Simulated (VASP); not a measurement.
# WSe2 in VASP: single point with r2SCAN+rVV10

Aim: the single point of WSe2 with r2SCAN+rVV10.

All numbers are computed with VASP 6.6.1; they aren't measurements. Logs are shortened: lines on timing, memory, paths and dates and some standing lists are left out, and cuts for length are marked.

## (1) The cell of the first run

The cell holds a slab with vacuum, 3 atoms: a = 3.297 Å, b = 3.297 Å, c = 26.160 Å, α = 90.00°, β = 90.00°, γ = 120.00°.

## (2) Single point, r2SCAN+rVV10

Input file POSCAR:

```
WSe2
1.0
    3.2971907544      0.0000000000      0.0000000000
   -1.6485953772      2.8554509544      0.0000000000
    0.0000000000      0.0000000000     26.1600000000
Se W
2 1
Direct
    0.6666666667      0.3333333333      0.2818356562
    0.6666666667      0.3333333333      0.4091753821
    0.3333333333      0.6666666667      0.3454834513
```

Input file INCAR.step1:

```
SYSTEM = WSe2
ALGO     = Normal         ! electronic algorithm
DIPOL    = 0.5 0.5 0.345
EDIFF    = 1E-5           ! SCF threshold, eV
ENCUT    = 440            ! plane-wave cutoff, eV
GGA      = PE             ! functional
GGA_COMPAT= .False.      
IDIPOL   = 3            
ISMEAR   = 0              ! smearing method
LASPH    = .True.         ! aspherical terms in the spheres
LCHARG   = .False.        ! write CHGCAR
LDIPOL   = .True.       
LREAL    = .False.        ! projectors in reciprocal space
LWAVE    = .True.         ! write WAVECAR
NBANDS   = 20             ! bands
NELM     = 120            ! most SCF steps
NELMDL   = -8           
PREC     = Accurate       ! precision mode
SIGMA    = 0.04           ! smearing width, eV
```

Input file INCAR.step2:

```
SYSTEM = WSe2
ALGO     = Normal         ! electronic algorithm
BPARAM   = 11.95        
CPARAM   = 0.0093       
DIPOL    = 0.5 0.5 0.345
EDIFF    = 1E-6           ! SCF threshold, eV
ENCUT    = 440            ! plane-wave cutoff, eV
GGA_COMPAT= .False.      
IDIPOL   = 3            
ISIF     = 2              ! what is computed and relaxed
ISMEAR   = 0              ! smearing method
ISTART   = 1            
IVDW_NL  = 2            
LASPH    = .True.         ! aspherical terms in the spheres
LCHARG   = .False.        ! write CHGCAR
LDIPOL   = .True.       
LMIXTAU  = .True.       
LREAL    = .False.        ! projectors in reciprocal space
LUSE_VDW = .True.       
LWAVE    = .False.        ! write WAVECAR
METAGGA  = R2SCAN         ! meta-GGA
NBANDS   = 20             ! bands
NELM     = 120            ! most SCF steps
PREC     = Accurate       ! precision mode
SIGMA    = 0.04           ! smearing width, eV
```

Input file KPOINTS:

```
k-points
0
Gamma
  12 12 1
  0 0 0
```

Potentials or basis: VASP PAW PBE potentials, release 64 (Se, W_sv).

On the command line:

```sh
cat potpaw_PBE.64/Se/POTCAR potpaw_PBE.64/W_sv/POTCAR > POTCAR
cp INCAR.step1 INCAR
mpirun -np 1 vasp_std > vasp.out
cp INCAR.step2 INCAR
mpirun -np 1 vasp_std > vasp.out
```

OUTCAR:

```text
SYSTEM = WSe2
   BPARAM = 11.95
   EDIFF = 1E-6
   ENCUT = 440
   ISIF = 2
   ISMEAR = 0
   ISTART = 1
   IVDW_NL = 2
   LASPH = .True.
   LREAL = .False.
   METAGGA = R2SCAN
   NELM = 120
   PREC = Accurate

 ion  position               nearest neighbor table
   1  0.667  0.333  0.282-   3 2.53   3 2.53   3 2.53
   2  0.667  0.333  0.409-   3 2.53   3 2.53   3 2.53
   3  0.333  0.667  0.345-   1 2.53   1 2.53   1 2.53   2 2.53   2 2.53   2 2.53

  LATTYP: Found a hexagonal cell.
 ALAT       =     3.2971907544
 C/A-ratio  =     7.9340268576

  Lattice vectors:

 A1 = (   3.2971907544,   0.0000000000,   0.0000000000)
 A2 = (  -1.6485953772,   2.8554509544,   0.0000000000)
 A3 = (   0.0000000000,   0.0000000000,  26.1600000000)

Analysis of symmetry for initial positions (statically):
=====================================================================
 Subroutine PRICEL returns:
 Original cell was already a primitive cell.

 Routine SETGRP: Setting up the symmetry group for a
 hexagonal supercell.

 Subroutine GETGRP returns: Found  6 space group operations
 (whereof  6 operations were pure point group operations)
 out of a pool of 24 trial point group operations.

The static configuration has the point symmetry C_3v.

Analysis of symmetry for dynamics (positions and initial velocities):
=====================================================================
 Subroutine PRICEL returns:
 Original cell was already a primitive cell.

 Routine SETGRP: Setting up the symmetry group for a
 hexagonal supercell.

 Subroutine GETGRP returns: Found  6 space group operations
 (whereof  6 operations were pure point group operations)
 out of a pool of 24 trial point group operations.

The dynamic configuration has the point symmetry C_3v.

 Subroutine INISYM returns: Found  6 space group operations
 (whereof  6 operations are pure point group operations),
 and found     1 'primitive' translations

----------------------------------------------------------------------------------------

                                     Primitive cell

  volume of cell :     246.2955

  direct lattice vectors                    reciprocal lattice vectors
     3.297190754  0.000000000  0.000000000     0.303288488  0.175103690  0.000000000
    -1.648595377  2.855450954  0.000000000     0.000000000  0.350207381  0.000000000
     0.000000000  0.000000000 26.160000000     0.000000000  0.000000000  0.038226300

  length of vectors
     3.297190754  3.297190754 26.160000000     0.350207381  0.350207381  0.038226300

  position of ions in fractional coordinates (direct lattice)
     0.666666667  0.333333333  0.281835656
     0.666666667  0.333333333  0.409175382
     0.333333333  0.666666667  0.345483451

  ion indices of the primitive-cell ions
   primitive index   ion index
                 1           1
                 2           2
                 3           3

----------------------------------------------------------------------------------------

 KPOINTS: k-points

Automatic generation of k-mesh.
 Grid dimensions read from file:
 generate k-points for:   12   12    1

 Generating k-lattice:

  Cartesian coordinates                     Fractional coordinates (reciprocal lattice)
     0.025274041  0.014591974  0.000000000     0.083333333  0.000000000  0.000000000
     0.000000000  0.029183948  0.000000000     0.000000000  0.083333333  0.000000000
     0.000000000  0.000000000  0.038226300     0.000000000  0.000000000  1.000000000

  Length of vectors
     0.029183948  0.029183948  0.038226300

  Shift w.r.t. Gamma in fractional coordinates (k-lattice)
     0.000000000  0.000000000  0.000000000

 Subroutine IBZKPT returns following result:
 ===========================================

 Found     19 irreducible k-points:

 Following reciprocal coordinates:
            Coordinates               Weight
  0.000000  0.000000  0.000000      1.000000
  0.083333  0.000000  0.000000      6.000000
  0.166667 -0.000000  0.000000      6.000000
  0.250000 -0.000000  0.000000      6.000000
  0.333333 -0.000000  0.000000      6.000000
  0.416667 -0.000000  0.000000      6.000000
[... 11 lines left out ...]
  0.333333  0.250000  0.000000     12.000000
  0.333333  0.333333  0.000000      2.000000
   k-points           NKPTS =     19   k-points in BZ     NKDIM =     19   number of bands    NBANDS=     20
   number of dos      NEDOS =    301   number of ions     NIONS =      3
   total plane-waves  NPLWV = 103680
   dimension x,y,z NGX =    24 NGY =   24 NGZ =  180
   dimension x,y,z NGXF=    48 NGYF=   48 NGZF=  360
   ions per type =               2   1
   NGX,Y,Z   is equivalent  to a cutoff of  12.10, 12.10, 11.44 a.u.
   NGXF,Y,Z  is equivalent  to a cutoff of  24.20, 24.20, 22.88 a.u.
 SYSTEM =  WSe2
   PREC   = accura    normal or accurate (medium, high low for compatibility)
   ISTART =      1    job   : 0-new  1-cont  2-samecut
   ICHARG =      0    charge: 1-file 2-atom 10-const
   ISPIN  =      1    spin polarized calculation?
   LNONCOLLINEAR =      F non collinear calculations
   LSORBIT =      F    spin-orbit coupling
   LASPH  =      T    aspherical Exc in radial PAW
   ENCUT  =  440.0 eV  32.34 Ry    5.69 a.u.   5.64  5.64 44.74*2*pi/ulx,y,z
   NELM   =    120;   NELMIN=  2; NELMDL=  0     # of ELM steps
   EDIFF  = 0.1E-05   stopping-criterion for ELM
   LREAL  =      F    real-space projection
   EDIFFG = 0.1E-04   stopping-criterion for IOM
   NSW    =      0    number of steps for IOM
   IBRION =     -1    ionic relax: 0-MD 1-quasi-New 2-CG
   NFREE  =      0    steps in history (QN), initial steepest desc. (CG)
   ISIF   =      2    stress and relaxation
   ISYM   =      2    0-nonsym 1-usesym 2-fastsym
   POTIM  = 0.5000    time-step for ionic-motion
   TEBEG  =    0.0;   TEEND  =   0.0 temperature during run
   PSTRESS=    0.0 pullay stress
   NELECT =      26.0000    total number of electrons
   NUPDOWN=      -1.0000    fix difference up-down
   EMIN   =  10.00;   EMAX   =-10.00  energy-range for DOS
   EFERMI =   0.00;   METHOD = LEGACY
   ISMEAR =     0;   SIGMA  =   0.04  broadening in eV -4-tet -1-fermi 0-gaus
   EFERMI_NEDOS =   21; number of points for ismear=-14 and -15
   IALGO  =     38    algorithm
   IMIX   =      4    mixing-type and parameters
     AMIX     =   0.40;   BMIX     =  1.00
     AMIX_MAG =   1.60;   BMIX_MAG =  1.00
  volume/ion in A,a.u.               =      82.10       554.03
  Fermi-wavevector in a.u.,A,eV,Ry     =   0.773714  1.462107  8.144901  0.598633
  Thomas-Fermi vector in A             =   1.875617
   LORBIT       =      0    0 simple, 1 ext, 2 COOP (PROOUT), +10 PAW based schemes
   METAGGA = R2SCAN    functional components
   LHFCALC =     F    Hartree Fock is set to
   AEXX    =    0.0000 exact exchange contribution
   IVDW_NL    =     2    kernel type
   BPARAM     =11.9500
   IVDW    =     0    specifies the selected vdW correction
   LEPSILON=     F    determine dielectric tensor
   LRPA    =     F    only Hartree local field effects (RPA)
 non-spin polarized calculation
 Gauss-broadening in eV      SIGMA  =   0.04
  energy-cutoff  :      440.00
  volume of cell :      246.30
 maximum number of plane-waves:      5205
 NGX is ok and might be reduce to    24
   NGX = 11   NGY = 11   NGZ = 89

 number of electron      25.9999993 magnetization

 dipolmoment           0.000000      0.000000     -0.000047 electrons x Angstroem

 Free energy of the ion-electron system (eV)
  ---------------------------------------------------
  ext. energy  EPLUGINS =         0.00000000
  ---------------------------------------------------
  free energy    TOTEN  =       -81.06402457 eV

  energy without entropy =      -81.06402457  energy(sigma->0) =      -81.06402457

 E-fermi :  -2.4285     XC(G=0):  -3.1068

 val. band max:       -2.5985235683   @ k =   0.3333   0.3333   0.0000
 cond. band min:      -0.8897505393   @ k =   0.3333   0.3333   0.0000
 fundamental gap:      1.7087730290
 Fermi energy:        -2.4284628137

 k-point     1 :       0.0000    0.0000    0.0000
  band No.  band energies     occupation
      1     -78.5706      2.00000
      2     -42.1628      2.00000
      3     -42.0424      2.00000
      4     -42.0424      2.00000
      5     -18.0501      2.00000
      6     -16.6824      2.00000
[... 12 lines left out ...]
     19       2.6808      0.00000
     20       2.9074      0.00000

 k-point     2 :       0.0833    0.0000    0.0000
  band No.  band energies     occupation
      1     -78.5699      2.00000
      2     -42.1596      2.00000
      3     -42.0591      2.00000
      4     -42.0463      2.00000
      5     -17.9409      2.00000
      6     -16.6290      2.00000
[... 12 lines left out ...]
     19       2.8162      0.00000
     20       3.0898      0.00000

 k-point     3 :       0.1667   -0.0000    0.0000
  band No.  band energies     occupation
      1     -78.5678      2.00000
      2     -42.1507      2.00000
      3     -42.1044      2.00000
      4     -42.0569      2.00000
      5     -17.6280      2.00000
      6     -16.4765      2.00000
[... 12 lines left out ...]
     19       3.2066      0.00000
     20       3.5093      0.00000

 k-point     4 :       0.2500   -0.0000    0.0000
  band No.  band energies     occupation
      1     -78.5649      2.00000
      2     -42.1658      2.00000
      3     -42.1386      2.00000
      4     -42.0714      2.00000
      5     -17.1580      2.00000
      6     -16.2497      2.00000
[... 314 lines left out ...]
 k-point    18 :       0.3333    0.2500    0.0000
  band No.  band energies     occupation
      1     -78.5580      2.00000
      2     -42.2445      2.00000
      3     -42.1708      2.00000
      4     -42.1098      2.00000
      5     -15.7527      2.00000
      6     -15.5785      2.00000
[... 12 lines left out ...]
     19       4.9077      0.00000
     20       6.3925      0.00000

 k-point    19 :       0.3333    0.3333    0.0000
  band No.  band energies     occupation
      1     -78.5577      2.00000
      2     -42.2255      2.00000
      3     -42.2000      2.00000
      4     -42.1081      2.00000
      5     -15.6607      2.00000
      6     -15.5308      2.00000
[... 12 lines left out ...]
     19       4.1946      0.00000
     20       6.6711      0.00000

------------------------ aborting loop because EDIFF is reached ----------------------------------------

 vacuum level on the upper side and lower side of the slab       (xc-potential included)         0.045         0.048

  FORCE on cell =-STRESS in cart. coord.  units (eV):
  Direction    XX          YY          ZZ          XY          YZ          ZX
  --------------------------------------------------------------------------------------
  -------------------------------------------------------------------------------------
  Total        0.2871902      0.2871902      0.2221451      0.0000000      0.0000000     -0.0000000
  in kB        1.8682016      1.8682016      1.4450762      0.0000000      0.0000000     -0.0000000
  external PRESSURE =       1.7271598 kB  Pullay stress =       0.0000000 kB

 VOLUME and BASIS-vectors are now :
 -----------------------------------------------------------------------------
  energy-cutoff  :      440.00
  volume of cell :      246.30
      direct lattice vectors                 reciprocal lattice vectors
     3.297190754  0.000000000  0.000000000     0.303288488  0.175103690  0.000000000
    -1.648595377  2.855450954  0.000000000     0.000000000  0.350207381  0.000000000
     0.000000000  0.000000000 26.160000000     0.000000000  0.000000000  0.038226300

 POSITION                                       TOTAL-FORCE (eV/Angst)
 -----------------------------------------------------------------------------------
      1.64860      0.95182      7.37282         0.000000     -0.000000     -0.082149
      1.64860      0.95182     10.70403        -0.000000      0.000000      0.064643
     -0.00000      1.90363      9.03785         0.000000     -0.000000      0.017505
 -----------------------------------------------------------------------------------
    total drift:                               -0.000001     -0.000000     -0.000251

  FREE ENERGIE OF THE ION-ELECTRON SYSTEM (eV)
  ---------------------------------------------------
  free  energy   TOTEN  =       -81.0640245721 eV

  energy  without entropy=      -81.0640245721  energy(sigma->0) =      -81.06402457

 vacuum level on the upper side and lower side of the slab         2.795         2.799
```

It took 11 min on 1 thread of Intel Xeon 8481C, shared host; peak memory 0.75 GiB.

Results:

```
Free energy            : -81.0640 eV
Largest force          : 0.082 eV/Å
Band gap on the k mesh : 1.71 eV
```

Forces in eV/Å, atoms in the order of the input:
```
Se   0.000  0.000 -0.082
Se   0.000  0.000  0.065
W    0.000  0.000  0.018
```

Levels at points of the mesh, in eV from the valence-band top:
| k point | band 11 | band 12 | band 13 | band 14 | band 15 | band 16 |
| --- | --- | --- | --- | --- | --- | --- |
| (0.00, 0.00, 0.00) | -1.34 | -1.34 | -0.32 | 3.14 | 3.14 | 3.32 |
| (0.50, 0.00, 0.00) | -2.27 | -1.05 | -1.05 | 2.57 | 2.95 | 4.07 |

Caveat: the PAW data sets were made with another functional, which shifts forces and pressure a little; spin-orbit coupling is left out, which moves the levels of the heavy elements.
